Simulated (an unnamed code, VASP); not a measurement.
## Hf2CO2: VASP beside the unnamed code

```
O Hf C
1.0
     3.23034    0.00000    0.00000
    -1.61517    2.79756    0.00000
     0.00000    0.00000   32.96000
O Hf C
2 2 1
Cartesian
  1.6152 0.9325 6.9900
  0.0000 1.8650 11.5900
  0.0000 1.8650 7.9232
  1.6152 0.9325 10.6568
  0.0000 0.0000 9.2900
```

Alike in both runs: functional PBEsol; dispersion D3(BJ); k mesh 12 × 12 × 1; occupations gaussian, width 0.03 eV; no spin polarisation.

The unnamed code relaxed the structure, and its values are those at the end. VASP's run is a single point on that final structure, the one shown.

|  | VASP | unnamed code |
| --- | --- | --- |
| version | VASP 6.6.1 | unnamed code |
| potentials or method | VASP PAW PBE potentials, release 64 (O, Hf_pv, C) | scalar-relativistic, plane waves, PAW |
| plane-wave cutoff (eV) | 520 | 420 |
| valence electrons in the cell | 36 | 68 |

|  | VASP | unnamed code | unnamed code less VASP |
| --- | --- | --- | --- |
| gap on the k mesh at the Fermi level (eV) | 0.93 | 0.90 | -0.039 |
| least direct gap on the mesh (eV) | 2.07 | 2.05 | -0.014 |
| rms of the force components (eV/Å) | 0.073 | 0.000 | -0.0730 |

VASP's potentials were made for PBE, not for PBEsol, and the unnamed code warns of the same on its side. VASP's potentials hold 36 valence electrons a cell and the unnamed code's 68, so a difference there can come from the potentials and not from the codes. The unnamed code's warnings: eigensolver not converged, slab cell height set, structure snapped to symmetry.

Spin-orbit coupling is off throughout.

How long it took:

- unnamed code: 98 s of wall time on 2 threads of an Arm Neoverse V1, started by `dft run input.yaml --threads 2 --pin off --max-ram 5120MiB --backend cpu --events-out ev --progress --plain --runs-dir out`.

Each time is that of a single run on a shared host, so it is rough. The unnamed code's time covers its whole relaxation, of 9 steps. The unnamed code was a development build. These times show the scale of the cost.
